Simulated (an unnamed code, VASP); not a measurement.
**Ca in VASP and in the unnamed code**

```
CELL_PARAMETERS angstrom
-2.19041 2.19041 2.19041
2.19041 -2.19041 2.19041
2.19041 2.19041 -2.19041
ATOMIC_POSITIONS crystal
Ca 0.00000 0.00000 0.00000
```

Alike in both runs: task electric field gradients; functional PBE; k mesh 13 × 13 × 13; occupations fermi-dirac, width 0.08 eV; no spin polarisation.

```csv
,VASP,unnamed code
version,VASP 6.6.1,unnamed code
potentials or method,"VASP PAW PBE potentials, release 64 (Ca_sv)","PAW with the unnamed code's default frozen-core files, scalar-relativistic"
plane-wave cutoff (eV),520,420
valence electrons in the cell,10,10
```

The unnamed code gave:

- pressure (GPa): 0.0

Task: Which values does VASP return?

Result: Pressure (GPa): 0.1.

The functional is the same, so the differences come from potentials, cutoffs and numerics.
